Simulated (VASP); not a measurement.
Input of a VASP 6.6.1 run:

INCAR

```
PREC = Accurate
ENCUT = 520
EDIFF = 1E-7
ISMEAR = 1
SIGMA = 0.1
LREAL = Auto
LASPH = True
NELM = 80
ALGO = Normal
ISIF = 2
LWAVE = False
LCHARG = True
GGA = PE
LELF = True
LVHAR = True
NBANDS = 190
LUSENCCL = False
```

KPOINTS

```
Automatic mesh
0
Gamma
  2 2 2
```

File POSCAR:

```
Ti16Si32H
1.0
    4.8081252000      8.2721766700      0.0000000000
    4.8081252000     -8.2721766700      0.0000000000
   -4.8081252000      0.0000000000     -8.5559772600
Ti Si H
16 32 1
Direct
    0.2519275527      0.2520944979      0.0001766017
    0.3764406033      0.1273026699      0.2500859849
    0.2521286179      0.2530390191      0.5004743316
    0.3770279131      0.1269283223      0.7503400027
    0.2514180550      0.7513609557      0.0002235864
    0.3814489967      0.6284049167      0.2503412451
    0.2495738611      0.7527344156      0.4994442914
    0.3773327143      0.6270621485      0.7499713715
    0.7483438247      0.2496048392     -0.0022076964
    0.8774589068      0.1275532596      0.2509321770
    0.7519853726      0.2521563475      0.5006259215
    0.8776636898      0.1278073645      0.7514699729
    0.7515894621      0.7518232579      0.0002255733
    0.8774134328      0.6274318279      0.2505183143
    0.7516365397      0.7522129297      0.5004531768
    0.8771742687      0.6269388008      0.7509573489
    0.4170659510      0.0820716550     -0.0012145895
    0.0831561165      0.4194547850      0.0033437443
    0.0206198587      0.4478235006      0.2501738767
    0.2091006693      0.2921940349      0.2487636345
    0.4210642671      0.0862712482      0.5013701965
    0.0830448706      0.4172317613      0.5033206458
    0.0441323166      0.4585361836      0.7522572588
    0.2092107202      0.2945773689      0.7504145704
    0.4192413129      0.5835079931     -0.0012917285
    0.0837821607      0.9195205976     -0.0001003976
    0.0445389450      0.9597582763      0.2503322455
    0.2088695760      0.8015721011      0.2494377831
    0.4286072475      0.5824572014      0.5040605963
    0.0836257116      0.9209293955      0.5008581568
    0.0447463748      0.9592505376      0.7506940242
    0.2080094976      0.7930198513      0.7500254857
    0.9193027574      0.0844133110      0.0008083238
    0.5841027258      0.4197131033     -0.0000128565
    0.5460313063      0.4590382416      0.2497483262
    0.7018873016      0.2914033220      0.2488767718
    0.9196028009      0.0838387359      0.5007493440
    0.5849101712      0.4193647465      0.5009662683
    0.5448510070      0.4594129140      0.7510332023
    0.7095697892      0.2950142089      0.7502399556
    0.9191846529      0.5835887014     -0.0000265312
    0.5838300809      0.9190422155      0.0001955358
    0.5446377441      0.9595830646      0.2500723103
    0.7106760288      0.7956367384      0.2506229195
    0.9180740024      0.5839930090      0.5005818587
    0.5865281212      0.9224016296      0.5013465873
    0.5437739998      0.9577103960      0.7490720002
    0.7121734033      0.7974930269      0.7525149734
    0.2451979421      0.5946641244      0.3514810651
```

Potentials or basis: VASP PAW PBE potentials, release 64 (Ti_sv, Si, H).

The run is started by

```bash
$ cat potpaw_PBE.64/Ti_sv/POTCAR potpaw_PBE.64/Si/POTCAR potpaw_PBE.64/H/POTCAR > POTCAR
$ mpirun -np 1 vasp_std > vasp.out
```

Task: Estimate the band gap on the k mesh.

Result: Zero (an odd number of electrons rules out a gap without spin polarisation).

Task: What does it give for the pressure?

Result: 0.4 GPa.

Task: What does it give for the largest force?

Result: 0.344 eV/Å.

Stress tensor (GPa, compression positive):
```
 0.99  0.21 -0.07
 0.21  1.03 -0.03
-0.07 -0.03 -0.85
```

Caveat: the k points lie up to 0.42 Å⁻¹ apart, too coarse for converged energies and pressures of a metal; an odd number of electrons without spin polarisation forces a metal; a magnetic or distorted state may lie lower.

Cost: the PBE single point behind this (49 atoms in its input) took 6.6 min (wall time) on one NVIDIA H100 GPU, with one MPI rank of AMD EPYC 7R13 (Zen 3). The host and GPU were shared with other jobs, which can slow a run.
